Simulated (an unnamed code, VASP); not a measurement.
# BaTe: VASP beside the unnamed code

Contents of POSCAR:

```
BaTe
1.0
    5.8518878150      0.0000000000      0.0000000000
   -2.9259439075      5.0678835079      0.0000000000
    0.0000000000      0.0000000000      6.8592259630
Ba Te
2 2
Direct
    0.3333333333      0.6666666667      0.2500000000
    0.6666666667      0.3333333333      0.7500000000
    0.6666666667      0.3333333333      0.2500000000
    0.3333333333      0.6666666667      0.7500000000
```

File INCAR.step1:

```
PREC = Accurate
ENCUT = 520
ISMEAR = 0
SIGMA = 0.01
LREAL = False
LASPH = True
NELM = 60
NBANDS = 24
GGA = PE
ALGO = Normal
EDIFF = 1E-4
LWAVE = True
LCHARG = False
```

Contents of INCAR.step2:

```
PREC = Accurate
ENCUT = 520
EDIFF = 1E-7
ISMEAR = 0
SIGMA = 0.01
LREAL = False
LASPH = True
NELM = 60
ALGO = Normal
ISIF = 2
LWAVE = False
LCHARG = True
METAGGA = R2SCAN
LMIXTAU = True
LELF = True
LVHAR = True
NBANDS = 24
ISTART = 1
```

Contents of KPOINTS:

```
regular mesh
0
Gamma
  6 6 4
```

Input for the unnamed code:

```yaml
crystal:
  lattice:
    - [5.851887815, 0.0, 0.0]
    - [-2.9259439075, 5.0678835079, 0.0]
    - [0.0, 0.0, 6.859225963]
  atoms:
    - { symbol: Ba, position: [0.3333333333, 0.6666666667, 0.25] }
    - { symbol: Ba, position: [0.6666666667, 0.3333333333, 0.75] }
    - { symbol: Te, position: [0.6666666667, 0.3333333333, 0.25] }
    - { symbol: Te, position: [0.3333333333, 0.6666666667, 0.75] }
kpoints:
  mp_grid: { grid: [6, 6, 4] }
hamiltonian:
  xc: r2scan
scf:
  occupations: { method: fixed }
  n_extra_bands: 5
output:
  forces: true
  stress: true
  eigenvalues: true
```

Alike in both runs: task single point; functional r2SCAN; k mesh 6 × 6 × 4; no spin polarisation.

```csv
,VASP,unnamed code
version,VASP 6.6.1,unnamed code
potentials or method,"VASP PAW PBE potentials, release 64 (Ba_sv, Te)","plane waves, PAW"
plane-wave cutoff (eV),520,500
occupations,"gaussian, width 0.01 eV",fixed
valence electrons in the cell,32,52
```

The unnamed code gave:

```
gap on the k mesh at the Fermi level (eV)                     : 2.20
pressure (GPa)                                                : 1.6
traceless stress, the component that is largest in VASP (GPa) : 0.29
```

Q: Estimate VASP's values.

A: gap on the k mesh at the Fermi level (eV): 2.12; pressure (GPa): 1.9; traceless stress, the component that is largest in VASP (GPa): 0.37.

VASP's potentials were made for PBE, not for r2SCAN. VASP's potentials hold 32 valence electrons a cell and the unnamed code's 52, so a difference there can come from the potentials and not from the codes.

Spin-orbit coupling is off throughout.

How long it took:

- unnamed code: 10 s of wall time on 2 threads of an Arm Neoverse V1, started by `dft run input.yaml --threads 2 --pin off --max-ram 2764MiB --backend cpu --events-out ev --progress --plain --runs-dir out`.

Each time is that of a single run on a shared host, so it is rough. A run may also have computed things that aren't shown. The unnamed code was a development build.
